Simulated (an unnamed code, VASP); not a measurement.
## Si4PI: VASP beside the unnamed code

Contents of INCAR:

```
ALGO     = Normal         # electronic algorithm
EDIFF    = 1E-7           # SCF threshold, eV
EDIFFG   = -0.04          # ionic threshold
ENCUT    = 600            # plane-wave cutoff, eV
GGA      = PE             # functional
IBRION   = 2              # ionic algorithm
ISIF     = 3              # what is computed and relaxed
ISMEAR   = 0              # smearing method
LASPH    = T              # aspherical terms in the spheres
LCHARG   = F              # write CHGCAR
LREAL    = F              # projectors in reciprocal space
LWAVE    = F              # write WAVECAR
NELM     = 100            # most SCF steps
NSW      = 90             # ionic steps
PREC     = Accurate       # precision mode
SIGMA    = 0.1            # smearing width, eV
```

The input KPOINTS:

```
k-points
0
Gamma
  3 3 4
```

The input POSCAR:

```
Si4PI
1.0
    5.8549326900      0.0000000000      0.0000000000
   -2.9274663500      5.0705204500      0.0000000000
    0.0000000000      0.0000000000      4.4926537000
Si P I
4 1 1
Direct
    0.6666666700      0.3333333300      0.0000000000
    0.9963070200      0.4981535100      0.5000000000
    0.5018464900      0.4981535100      0.5000000000
    0.5018464900      0.0036929800      0.5000000000
    0.3333333300      0.6666666700      0.0000000000
    0.0000000000      0.0000000000      0.0000000000
```

Input for the unnamed code:

```yaml
crystal:
  lattice:
    - [5.85493269, 0.0, 0.0]
    - [-2.92746635, 5.07052045, 0.0]
    - [0.0, 0.0, 4.4926537]
  atoms:
    - { symbol: Si, position: [0.66666667, 0.33333333, 0.0] }
    - { symbol: Si, position: [0.99630702, 0.49815351, 0.5] }
    - { symbol: Si, position: [0.50184649, 0.49815351, 0.5] }
    - { symbol: Si, position: [0.50184649, 0.00369298, 0.5] }
    - { symbol: P, position: [0.33333333, 0.66666667, 0.0] }
    - { symbol: I, position: [0.0, 0.0, 0.0] }
basis:
  ecutwfc: 420
kpoints:
  mp_grid: { grid: [3, 3, 4] }
hamiltonian:
  xc: pbe
scf:
  occupations: { method: gaussian, width: 0.1 }
  lower_state_search: "off"
output:
  forces: true
  stress: true
  eigenvalues: true
relax:
  adjacent_minimum: "off"
  f_tol: 0.04
  max_steps: 70
  cell: { stress_tol: 0.4 }
```

Change from the starting cell: species swapped into the TmAlNi4 type (P-6m2, No. 187).

Alike in both runs: task relaxation of cell and atoms; functional PBE; k mesh 3 × 3 × 4; occupations gaussian, width 0.1 eV; no spin polarisation.

|  | VASP | unnamed code |
| --- | --- | --- |
| version | VASP 6.6.1 | unnamed code |
| potentials or method | VASP PAW PBE potentials, release 64 (Si, P, I) | scalar-relativistic, plane waves, PAW |
| plane-wave cutoff (eV) | 600 | 420 |
| valence electrons in the cell | 28 | 38 |

|  | VASP | unnamed code | unnamed code less VASP |
| --- | --- | --- | --- |
| gap on the k mesh at the Fermi level, each at its own relaxed structure (eV) | none | none | - |
| relaxed volume (Å³/atom) | 19.24 | 19.11 | -0.129 |
| relaxed length of the cell vector where the two differ most in proportion (Å) | 5.620 | 5.606 | -0.0138 |

A gap of «none» marks a metal or a gap that the smearing closes. VASP's potentials hold 28 valence electrons a cell and the unnamed code's 38, so a difference there can come from the potentials and not from the codes.

The k mesh is coarse, so the values compare programs but aren't converged. Neither program's run includes spin-orbit coupling.

Cost of the runs:

|  | VASP | unnamed code |
| --- | --- | --- |
| wall time | not given | 41 s |
| run on | 1 core | 1 thread |
| processor | Intel Xeon Platinum 8259CL (Skylake/Cascade Lake) | Arm Neoverse N1 |
| launch command | `mpirun -np 1 vasp_std > vasp.out` | `dft run input.yaml --threads 1 --pin off --max-ram 2560MiB --backend cpu --events-out ev --progress --plain --runs-dir out` |

Each run was timed once on a shared host, so it is rough. The unnamed code's time covers its whole relaxation, of 6 steps. The unnamed code was a development build. These times show the scale of the cost.
